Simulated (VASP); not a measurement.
Input of a VASP 6.6.1 run:

Contents of INCAR:

```
SYSTEM = NiGe3O4
ALGO = Normal
EDIFF = 1E-7
EDIFFG = -0.08
ENCUT = 600
GGA = PE
GGA_COMPAT = .False.
IBRION = 2
ISIF = 3
ISMEAR = 0
ISPIN = 2
LASPH = .True.
LCHARG = .False.
LMAXMIX = 4
LORBIT = 11
LREAL = .False.
LWAVE = .False.
MAGMOM = 2 0 0 0 0 0 0 0
NELM = 200
NELMIN = 4
NSW = 36
PREC = Accurate
SIGMA = 0.15
```

KPOINTS

```
k-points
0
Gamma
  3 3 3
  0 0 0
```

File POSCAR:

```
NiGe3O4
1.0
   -3.0256005000      3.0256005000      3.0256005000
    3.0256005000     -3.0256005000      3.0256005000
    3.0256005000      3.0256005000     -3.0256005000
Ni Ge O
1 3 4
Direct
    0.0000000000      0.0000000000      0.0000000000
    0.0000000000      0.5000000000      0.5000000000
    0.5000000000      0.0000000000      0.5000000000
    0.5000000000      0.5000000000      0.0000000000
    0.3677031000      0.3677031000      0.3677031000
    0.0000000000      0.0000000000      0.6322969000
    0.0000000000      0.6322969000      0.0000000000
    0.6322969000      0.0000000000      0.0000000000
```

Potentials or basis: VASP PAW PBE potentials, release 64 (Ni, Ge_d, O).

The run is started by

```sh
$ cat potpaw_PBE.64/Ni/POTCAR potpaw_PBE.64/Ge_d/POTCAR potpaw_PBE.64/O/POTCAR > POTCAR
$ mpirun -np 1 vasp_std > vasp.out
```

Q: Estimate the relaxed cell.

A: a = 5.016 Å, b = 5.016 Å, c = 5.016 Å, α = 109.47°, β = 109.47°, γ = 109.47°.

Q: Estimate the space group after relaxing (to 0.1 Å).

A: I-43m (No. 217).

The path:
```csv
step,energy change (eV),largest force (eV/Å),pressure (GPa),volume (Å³)
1,0.0000,0.0854,-7.56,110.79
2,-0.1893,0.7661,2.28,100.64
3,-0.2048,0.5674,-0.13,102.68
4,-0.2587,0.4678,-0.14,101.34
5,-0.3523,0.2029,1.01,97.39
6,-0.3574,0.1070,1.66,96.03
7,-0.3507,0.1505,-2.20,98.69
8,-0.3647,0.0055,-0.02,97.14
```

Caveat: the k points lie up to 0.51 Å⁻¹ apart in the final cell; a cell with one magnetic atom can't hold antiferromagnetic order, which such compounds often take.

The PBE cell relaxation behind this (8 atoms in its input) needed 13 min (wall time) on one MPI rank of virtual AMD Turin. The host was shared, so the time is rough.
